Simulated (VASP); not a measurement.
# ReW (Pmma) in VASP: notebook

Runs on ReW. Level: PBE. Tasks: single point, relaxation of cell and atoms.

Program: VASP 6.6.1. These are calculated values, not measurements. Logs are shortened: lines on timing, memory, paths and dates and some standing lists are left out, and cuts for length are marked.

## 1. The cell of the first run

The structure is orthorhombic, space group Pmma (No. 51). The conventional cell has a = 4.485 Å, b = 2.968 Å, c = 4.579 Å, α = 90.00°, β = 90.00°, γ = 90.00°. Re (site symmetry mm2) has 8 W at 2.72 to 2.75 Å and 6 Re at 2.82 to 3.64 Å within 3.7 Å. W (site symmetry mm2) has 8 Re at 2.72 to 2.75 Å and 6 W at 2.83 to 3.63 Å within 3.7 Å.

## 2. Single point, PBE

INCAR

```
PREC     = Accurate       # precision mode
ENCUT    = 520            # plane-wave cutoff, eV
EDIFF    = 1E-6           # SCF threshold, eV
ISMEAR   = 0              # smearing method
SIGMA    = 0.1            # smearing width, eV
LREAL    = False          # projectors in reciprocal space
LASPH    = True           # aspherical terms in the spheres
NELM     = 80             # most SCF steps
ALGO     = Normal         # electronic algorithm
ISIF     = 2              # what is computed and relaxed
LWAVE    = False          # write WAVECAR
LCHARG   = False          # write CHGCAR
GGA      = PE             # functional
NBANDS   = 29             # bands
```

KPOINTS

```
regular mesh
0
Gamma
  4 6 4
```

POSCAR

```
ReW
1.0
    4.4848992912      0.0000000000      0.0000000000
    0.0000000000      2.9679480603      0.0000000000
    0.0000000000      0.0000000000      4.5791198645
Re W
2 2
Direct
    0.7500000000      0.0000000000      0.6870000000
    0.2500000000      0.0000000000      0.3130000000
    0.7500000000      0.5000000000      0.1880000000
    0.2500000000      0.5000000000      0.8120000000
```

Potentials or basis: VASP PAW PBE potentials, release 64 (Re, W_sv).

The run is started by

```bash
cat potpaw_PBE.64/Re/POTCAR potpaw_PBE.64/W_sv/POTCAR > POTCAR
mpirun -np 1 vasp_std > vasp.out
```

OUTCAR:

```text
PREC = Accurate
   ENCUT = 520
   EDIFF = 1E-6
   ISMEAR = 0
   LREAL = False
   LASPH = True
   NELM = 80
   ISIF = 2
   GGA = PE

 ion  position               nearest neighbor table
   1  0.750  0.000  0.687-   3 2.72   3 2.72   3 2.73   3 2.73   4 2.75   4 2.75   4 2.75   4 2.75
                             2 2.82   2 2.82
   2  0.250  0.000  0.313-   4 2.72   4 2.72   4 2.73   4 2.73   3 2.75   3 2.75   3 2.75   3 2.75
                             1 2.82   1 2.82
   3  0.750  0.500  0.188-   1 2.72   1 2.72   1 2.73   1 2.73   2 2.75   2 2.75   2 2.75   2 2.75
                             4 2.83   4 2.83
   4  0.250  0.500  0.812-   2 2.72   2 2.72   2 2.73   2 2.73   1 2.75   1 2.75   1 2.75   1 2.75
                             3 2.83   3 2.83

  LATTYP: Found a simple orthorhombic cell.
 ALAT       =     2.9679480603
 B/A-ratio  =     1.5111111111
 C/A-ratio  =     1.5428571429

  Lattice vectors:

 A1 = (   0.0000000000,  -2.9679480603,   0.0000000000)
 A2 = (   4.4848992912,   0.0000000000,   0.0000000000)
 A3 = (   0.0000000000,   0.0000000000,   4.5791198645)

Analysis of symmetry for initial positions (statically):
=====================================================================
 Subroutine PRICEL returns:
 Original cell was already a primitive cell.

 Routine SETGRP: Setting up the symmetry group for a
 simple orthorhombic supercell.

 Subroutine GETGRP returns: Found  8 space group operations
 (whereof  4 operations were pure point group operations)
 out of a pool of  8 trial point group operations.

The static configuration has the point symmetry C_2h.
 The point group associated with its full space group is D_2h.

Analysis of symmetry for dynamics (positions and initial velocities):
=====================================================================
 Subroutine PRICEL returns:
 Original cell was already a primitive cell.

 Routine SETGRP: Setting up the symmetry group for a
 simple orthorhombic supercell.

 Subroutine GETGRP returns: Found  8 space group operations
 (whereof  4 operations were pure point group operations)
 out of a pool of  8 trial point group operations.

The dynamic configuration has the point symmetry C_2h.
 The point group associated with its full space group is D_2h.

 Subroutine INISYM returns: Found  8 space group operations
 (whereof  4 operations are pure point group operations),
 and found     1 'primitive' translations

----------------------------------------------------------------------------------------

                                     Primitive cell

  volume of cell :      60.9524

  direct lattice vectors                    reciprocal lattice vectors
     4.484899291  0.000000000  0.000000000     0.222970447  0.000000000  0.000000000
     0.000000000  2.967948060  0.000000000     0.000000000  0.336933120  0.000000000
     0.000000000  0.000000000  4.579119864     0.000000000  0.000000000  0.218382578

  length of vectors
     4.484899291  2.967948060  4.579119864     0.222970447  0.336933120  0.218382578

  position of ions in fractional coordinates (direct lattice)
     0.750000000  0.000000000  0.687000000
     0.250000000  0.000000000  0.313000000
     0.750000000  0.500000000  0.188000000
     0.250000000  0.500000000  0.812000000

  ion indices of the primitive-cell ions
   primitive index   ion index
                 1           1
                 2           2
                 3           3
                 4           4

----------------------------------------------------------------------------------------

 KPOINTS: regular mesh

Automatic generation of k-mesh.
 Grid dimensions read from file:
 generate k-points for:    4    6    4

 Generating k-lattice:

  Cartesian coordinates                     Fractional coordinates (reciprocal lattice)
     0.055742612  0.000000000  0.000000000     0.250000000  0.000000000  0.000000000
     0.000000000  0.056155520  0.000000000     0.000000000  0.166666667  0.000000000
     0.000000000  0.000000000  0.054595644     0.000000000  0.000000000  0.250000000

  Length of vectors
     0.055742612  0.056155520  0.054595644

  Shift w.r.t. Gamma in fractional coordinates (k-lattice)
     0.000000000  0.000000000  0.000000000

 Subroutine IBZKPT returns following result:
 ===========================================

 Found     36 irreducible k-points:

 Following reciprocal coordinates:
            Coordinates               Weight
  0.000000  0.000000  0.000000      1.000000
  0.250000  0.000000  0.000000      2.000000
  0.500000  0.000000  0.000000      1.000000
  0.000000  0.166667  0.000000      2.000000
  0.250000  0.166667  0.000000      4.000000
  0.500000  0.166667  0.000000      2.000000
[... 16 lines left out ...]
  0.250000  0.500000  0.250000      4.000000
  0.500000  0.500000  0.250000      2.000000
 [... further k-points ...]
   k-points           NKPTS =     36   k-points in BZ     NKDIM =     36   number of bands    NBANDS=     29
   number of dos      NEDOS =    301   number of ions     NIONS =      4
   total plane-waves  NPLWV =  31104
   dimension x,y,z NGX =    36 NGY =   24 NGZ =   36
   dimension x,y,z NGXF=    72 NGYF=   48 NGZF=   72
   ions per type =               2   2
   NGX,Y,Z   is equivalent  to a cutoff of  13.34, 13.44, 13.07 a.u.
   NGXF,Y,Z  is equivalent  to a cutoff of  26.69, 26.89, 26.14 a.u.
 SYSTEM =  unknown system
   PREC   = accura    normal or accurate (medium, high low for compatibility)
   ISTART =      0    job   : 0-new  1-cont  2-samecut
   ICHARG =      2    charge: 1-file 2-atom 10-const
   ISPIN  =      1    spin polarized calculation?
   LNONCOLLINEAR =      F non collinear calculations
   LSORBIT =      F    spin-orbit coupling
   LASPH  =      T    aspherical Exc in radial PAW
   ENCUT  =  520.0 eV  38.22 Ry    6.18 a.u.   8.34  5.52  8.51*2*pi/ulx,y,z
   NELM   =     80;   NELMIN=  2; NELMDL= -5     # of ELM steps
   EDIFF  = 0.1E-05   stopping-criterion for ELM
   LREAL  =      F    real-space projection
   EDIFFG = 0.1E-04   stopping-criterion for IOM
   NSW    =      0    number of steps for IOM
   IBRION =     -1    ionic relax: 0-MD 1-quasi-New 2-CG
   NFREE  =      0    steps in history (QN), initial steepest desc. (CG)
   ISIF   =      2    stress and relaxation
   ISYM   =      2    0-nonsym 1-usesym 2-fastsym
   POTIM  = 0.5000    time-step for ionic-motion
   TEBEG  =    0.0;   TEEND  =   0.0 temperature during run
   PSTRESS=    0.0 pullay stress
   NELECT =      42.0000    total number of electrons
   NUPDOWN=      -1.0000    fix difference up-down
   EMIN   =  10.00;   EMAX   =-10.00  energy-range for DOS
   EFERMI =   0.00;   METHOD = LEGACY
   ISMEAR =     0;   SIGMA  =   0.10  broadening in eV -4-tet -1-fermi 0-gaus
   EFERMI_NEDOS =   21; number of points for ismear=-14 and -15
   IALGO  =     38    algorithm
   IMIX   =      4    mixing-type and parameters
     AMIX     =   0.40;   BMIX     =  1.00
     AMIX_MAG =   1.60;   BMIX_MAG =  1.00
  volume/ion in A,a.u.               =      15.24       102.83
  Fermi-wavevector in a.u.,A,eV,Ry     =   1.445975  2.732497 28.447674  2.090845
  Thomas-Fermi vector in A             =   2.564096
   LORBIT       =      0    0 simple, 1 ext, 2 COOP (PROOUT), +10 PAW based schemes
   GGA     = PE    functional components
   LHFCALC =     F    Hartree Fock is set to
   AEXX    =    0.0000 exact exchange contribution
   IVDW    =     0    specifies the selected vdW correction
   LEPSILON=     F    determine dielectric tensor
   LRPA    =     F    only Hartree local field effects (RPA)
 non-spin polarized calculation
 Gauss-broadening in eV      SIGMA  =   0.10
  energy-cutoff  :      520.00
  volume of cell :       60.95
 maximum number of plane-waves:      1660
 NGX is ok and might be reduce to    36

 number of electron      42.0000007 magnetization

 Free energy of the ion-electron system (eV)
  ---------------------------------------------------
  ext. energy  EPLUGINS =         0.00000000
  ---------------------------------------------------
  free energy    TOTEN  =       -49.69982688 eV

  energy without entropy =      -49.67532006  energy(sigma->0) =      -49.68757347

 E-fermi :   9.7314     XC(G=0): -13.6922

 val. band max:        9.7191352206   @ k =   0.2500   0.3333   0.2500
 cond. band min:       9.7370825696   @ k =   0.2500   0.1667   0.2500
 fundamental gap:      0.0179473490
 Fermi energy:         9.7314179080

 k-point     1 :       0.0000    0.0000    0.0000
  band No.  band energies     occupation
      1     -64.0816      2.00000
      2     -64.0401      2.00000
      3     -28.4874      2.00000
      4     -28.4463      2.00000
      5     -28.2180      2.00000
      6     -28.1372      2.00000
[... 21 lines left out ...]
     28      14.5295      0.00000
     29      14.8457      0.00000

 k-point     2 :       0.2500    0.0000    0.0000
  band No.  band energies     occupation
      1     -64.0752      2.00000
      2     -64.0459      2.00000
      3     -28.4947      2.00000
      4     -28.4543      2.00000
      5     -28.1923      2.00000
      6     -28.1297      2.00000
[... 21 lines left out ...]
     28      13.5705      0.00000
     29      14.5432      0.00000

 k-point     3 :       0.5000    0.0000    0.0000
  band No.  band energies     occupation
      1     -64.0602      2.00000
      2     -64.0602      2.00000
      3     -28.4814      2.00000
      4     -28.4814      2.00000
      5     -28.1513      2.00000
      6     -28.1513      2.00000
[... 21 lines left out ...]
     28      13.0756      0.00000
     29      14.9038      0.00000

 k-point     4 :       0.0000    0.1667    0.0000
  band No.  band energies     occupation
      1     -64.0758      2.00000
      2     -64.0349      2.00000
      3     -28.4807      2.00000
      4     -28.4407      2.00000
      5     -28.2520      2.00000
      6     -28.2125      2.00000
[... 597 lines left out ...]
     28      13.8912      0.00000
     29      14.2792      0.00000

 k-point    23 :       0.2500    0.5000    0.2500
  band No.  band energies     occupation
      1     -64.0530      2.00000
      2     -64.0254      2.00000
      3     -28.5577      2.00000
      4     -28.5020      2.00000
      5     -28.4576      2.00000
      6     -28.4218      2.00000
[... 21 lines left out ...]
     28      13.9613      0.00000
     29      14.2594      0.00000

 k-point    24 :       0.5000    0.5000    0.2500
  band No.  band energies     occupation
      1     -64.0394      2.00000
      2     -64.0394      2.00000
      3     -28.5250      2.00000
      4     -28.5250      2.00000
      5     -28.4509      2.00000
      6     -28.4509      2.00000
[... 21 lines left out ...]
     28      14.1426      0.00000
     29      15.4357      0.00000

 [... further k-points ...]
[... 5 lines left out ...]
  --------------------------------------------------------------------------------------
  -------------------------------------------------------------------------------------
  Total        4.7316365      4.0597336      3.2005291      0.0000000      0.0000000     -0.0000000
  in kB      124.3743874    106.7129462     84.1281542      0.0000000      0.0000000     -0.0000000
  external PRESSURE =     105.0718292 kB  Pullay stress =       0.0000000 kB

 VOLUME and BASIS-vectors are now :
 -----------------------------------------------------------------------------
  energy-cutoff  :      520.00
  volume of cell :       60.95
      direct lattice vectors                 reciprocal lattice vectors
     4.484899291  0.000000000  0.000000000     0.222970447  0.000000000  0.000000000
     0.000000000  2.967948060  0.000000000     0.000000000  0.336933120  0.000000000
     0.000000000  0.000000000  4.579119864     0.000000000  0.000000000  0.218382578

 POSITION                                       TOTAL-FORCE (eV/Angst)
 -----------------------------------------------------------------------------------
      3.36367      0.00000      3.14586        -0.000000     -0.000000      0.576632
      1.12122      0.00000      1.43326        -0.000000     -0.000000     -0.576632
      3.36367      1.48397      0.86087        -0.000000     -0.000000      0.575288
      1.12122      1.48397      3.71825         0.000000      0.000000     -0.575288
 -----------------------------------------------------------------------------------
    total drift:                                0.000000      0.000000     -0.000000

  FREE ENERGIE OF THE ION-ELECTRON SYSTEM (eV)
  ---------------------------------------------------
  free  energy   TOTEN  =       -49.6998268839 eV

  energy  without entropy=      -49.6753200551  energy(sigma->0) =      -49.68757347
```

Run time: 1.9 min. Hardware: 1 thread of Intel Xeon 8259CL, shared host; peak memory 0.18 GiB.

What came out:

```yaml
Free_energy: -49.6998 eV
Pressure: 10.5 GPa
Largest_force: 0.577 eV/Å
Band_gap_on_the_k_mesh: zero (bands 21 and 22 overlap by 1.95 eV)
```

Forces in eV/Å, atoms in the order of the input:
```
Re   0.000  0.000  0.577
Re   0.000  0.000 -0.577
W    0.000  0.000  0.575
W    0.000  0.000 -0.575
```

Caveat: the cell stands under pressure; spin-orbit coupling is left out, which moves the levels of the heavy elements.

## 3. Relaxation of cell and atoms, PBE

INCAR

```
  PREC = Accurate
  ENCUT = 600
  EDIFF = 1E-7
  ISMEAR = 0
  SIGMA = 0.1
  LREAL = F
  LASPH = T
  NELM = 100
  ALGO = Normal
  ISIF = 3
  LWAVE = F
  LCHARG = F
  GGA = PE
  IBRION = 2
  NSW = 90
  EDIFFG = -0.04
```

KPOINTS

```
Automatic mesh
0
Gamma
  4 6 4
```

POSCAR is that of step 2.

Potentials or basis: VASP PAW PBE potentials, release 64 (Re, W_sv).

The run is started by

```bash
cat potpaw_PBE.64/Re/POTCAR potpaw_PBE.64/W_sv/POTCAR > POTCAR
mpirun -np 1 vasp_std > vasp.out
```

Run time: 33 min. Hardware: 1 thread of Intel Xeon 8259CL, shared host; peak memory 0.21 GiB.

Results (log left out):

```
Free energy                           : -50.3830 eV
Relaxed volume                        : 15.58 Å³/atom
Relaxed cell                          : a = 4.452 Å, b = 3.144 Å, c = 4.451 Å, α = 90.00°, β = 90.00°, γ = 90.00°
Space group after relaxing (to 0.1 Å) : Pm-3m (No. 221)
Energy gained by relaxing             : 170.2 meV/atom
Ionic steps                           : 21
Pressure after relaxing               : -0.2 GPa
Largest force after relaxing          : 0.016 eV/Å
```

Forces in eV/Å, atoms in the order of the input:
```
Re   0.000  0.000 -0.016
Re   0.000  0.000  0.016
W    0.000  0.000 -0.012
W    0.000  0.000  0.012
```

Stress tensor (GPa, compression positive):
```
-0.27  0.00  0.00
 0.00 -0.09  0.00
 0.00  0.00 -0.20
```

The path:
```csv
step,energy change (eV),largest force (eV/Å),pressure (GPa),volume (Å³)
1,0.0000,0.5763,10.59,60.95
2,0.6082,0.5282,-28.65,70.27
3,-0.0778,0.5342,-1.82,63.17
4,-0.0780,0.5360,-1.28,63.06
5,-0.1496,0.7028,-1.13,63.01
6,-0.3448,0.6511,-0.24,62.79
7,-0.0374,0.1317,5.64,62.12
8,-0.3517,0.5629,0.48,62.67
9,-0.3710,0.5282,0.34,62.68
10,-0.4206,0.4560,-0.05,62.69
11,-0.4922,0.3206,-0.62,62.70
12,-0.4986,0.1874,-0.63,62.70
13,-0.5205,0.1256,-0.83,62.71
14,-0.5949,0.0964,-0.75,62.58
15,-0.6785,0.0340,0.32,62.23
16,-0.6791,0.0419,0.52,62.19
17,-0.6791,0.0395,0.46,62.20
18,-0.6800,0.0328,-0.14,62.31
19,-0.6802,0.0253,-0.76,62.42
20,-0.6808,0.0180,-0.46,62.36
21,-0.6809,0.0163,-0.19,62.31
```

Final structure:
```
CELL_PARAMETERS angstrom
4.45196 0.00000 0.00000
0.00000 3.14434 0.00000
0.00000 0.00000 4.45112
ATOMIC_POSITIONS crystal
Re 0.75000 0.00000 0.75062
Re 0.25000 0.00000 0.24938
W 0.75000 0.50000 0.25054
W 0.25000 0.50000 0.74946
```

Levels at points of the mesh, in eV from the Fermi level:
```
           k point  band 18  band 19  band 20  band 21  band 22  band 23  band 24  band 25
(0.00, 0.00, 0.00)    -2.18     0.06     0.07     0.80     1.26     1.29     1.39     1.44
(0.50, 0.00, 0.00)    -2.71    -1.64    -1.64    -0.64    -0.64     0.65     0.67     0.67
(0.00, 0.50, 0.00)    -3.23    -1.80    -1.80    -1.01    -1.01    -0.18     1.01     1.53
(0.50, 0.50, 0.00)    -3.15    -2.86    -2.86     0.76     0.76     0.99     0.99     1.50
(0.00, 0.00, 0.50)    -2.71    -1.64    -1.64    -0.65    -0.64     0.67     0.67     1.46
(0.50, 0.00, 0.50)    -1.79    -1.79    -1.79    -1.00    -1.00    -0.99    -0.99    -0.18
(0.00, 0.50, 0.50)    -3.14    -2.87    -2.85     0.73     0.79     0.97     1.02     1.51
(0.50, 0.50, 0.50)     0.07     0.08     0.08     0.82     0.82     1.39     1.39     1.46
```

Caveat: the highest band is partly filled, so the run has too few bands; spin-orbit coupling is left out, which moves the levels of the heavy elements.
